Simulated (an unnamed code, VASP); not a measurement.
NaH: VASP beside the unnamed code

```
Na H
1.0
     3.97283    0.00000    0.00000
    -1.98641    3.44057    0.00000
     0.00000    0.00000    4.87784
Na H
2 2
Cartesian
  0.0000 2.2937 1.2195
  1.9864 1.1469 3.6584
  0.0000 2.2937 3.6584
  1.9864 1.1469 1.2195
```

Change from the starting cell: the structure that the rattled cell fell into.

Alike in both runs: functional PBE; k mesh 6 × 6 × 6; occupations gaussian, width 0.02 eV; no spin polarisation.

The unnamed code relaxed the structure, and its values are those at the end. VASP's run is a single point on that final structure, the one shown.

|  | VASP | unnamed code |
| --- | --- | --- |
| version | VASP 6.6.1 | unnamed code |
| potentials or method | VASP PAW PBE potentials, release 64 (Na_pv, H) | scalar-relativistic, plane waves, PAW |
| plane-wave cutoff (eV) | 520 | 420 |
| valence electrons in the cell | 16 | 20 |

The unnamed code gave:

- gap on the k mesh at the Fermi level (eV): 3.34
- least direct gap on the mesh (eV): 4.23
- pressure (GPa): 0.0

**Question.** Which values does VASP return?

**Answer.** gap on the k mesh at the Fermi level (eV): 3.35; least direct gap on the mesh (eV): 4.23; pressure (GPa): -0.1.

VASP's potentials hold 16 valence electrons a cell and the unnamed code's 20, so a difference there can come from the potentials and not from the codes.

Time and hardware:

|  | VASP | unnamed code |
| --- | --- | --- |
| wall time | not given | 1.8 s |
| run on | 1 core | 1 thread |
| processor | Intel Xeon 6975P-C (Granite Rapids) | Intel Xeon 6975P-C (Granite Rapids) |
| launch command | `mpirun -np 1 vasp_std > vasp.out` | `dft run input.yaml --threads 1 --pin off --max-ram 3072MiB --backend cpu --events-out ev --progress --plain --runs-dir out` |

Each time is that of a single run on a host shared with other jobs, which can slow it. The unnamed code's time covers its whole relaxation, of 2 steps. The unnamed code was a development build. These times show the scale of the cost.
